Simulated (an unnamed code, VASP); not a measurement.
Pd: VASP beside the unnamed code

```
Pd
1.0
     0.00000    1.95590    1.95590
     1.95590    0.00000    1.95590
     1.95590    1.95590    0.00000
Pd
1
Cartesian
  0.0000 0.0000 0.0000
```

Alike in both runs: functional r2SCAN; k mesh 18 × 18 × 18; occupations gaussian, width 0.1 eV; collinear spin.

The unnamed code relaxed the structure, and its values are those at the end. VASP's run is a single point on that final structure, the one shown.

```csv
,VASP,unnamed code
version,VASP 6.6.1,unnamed code
potentials or method,"VASP PAW PBE potentials, release 64 (Pd)","scalar-relativistic, plane waves, PAW"
plane-wave cutoff (eV),520,500
valence electrons in the cell,10,18
```

The unnamed code gave:

```
gap on the k mesh at the Fermi level (eV)                     : none
pressure (GPa)                                                : 0.0
net moment per atom (μB)                                      : 0.40
size of the moment on the site where the two differ most (μB) : 0.42
```

Task: Which values does VASP return?

Result: gap on the k mesh at the Fermi level (eV): none; pressure (GPa): 0.7; net moment per atom (μB): 0.40; size of the moment on the site where the two differ most (μB): 0.41.

VASP's potentials were made for PBE, not for r2SCAN. Site moments also hang on the region over which each program counts them. A gap of «none» marks a metal or a gap that the smearing closes. VASP's potentials hold 10 valence electrons a cell and the unnamed code's 18, so a difference there can come from the potentials and not from the codes.
